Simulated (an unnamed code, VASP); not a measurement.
**One calculation of Te, two programs**

```
Te
1.0
     4.87076    0.00000    0.00000
    -2.43538    4.21820    0.00000
     0.00000    0.00000    6.04996
Te
3
Cartesian
  1.2263 0.0000 2.0167
  -0.6132 1.0620 4.0333
  1.8222 3.1562 0.0000
```

Alike in both runs: task single point; functional revPBE; k mesh 7 × 7 × 5; occupations fermi-dirac, width 0.05 eV; no spin polarisation.

|  | VASP | unnamed code |
| --- | --- | --- |
| version | VASP 6.6.1 | unnamed code |
| potentials or method | VASP PAW PBE potentials, release 64 (Te) | plane waves (420 eV) with PAW, scalar-relativistic |
| plane-wave cutoff (eV) | 520 | 420 |
| valence electrons in the cell | 18 | 48 |

```csv
,VASP,unnamed code,unnamed code less VASP
pressure (GPa),-2.4,-2.3,+0.02
"traceless stress, the component that is largest in VASP (GPa)",-0.74,-0.73,+0.009
```

VASP's potentials were made for PBE, not for revPBE. VASP's potentials hold 18 valence electrons a cell and the unnamed code's 48, so a difference there can come from the potentials and not from the codes.

Spin-orbit coupling is off throughout.
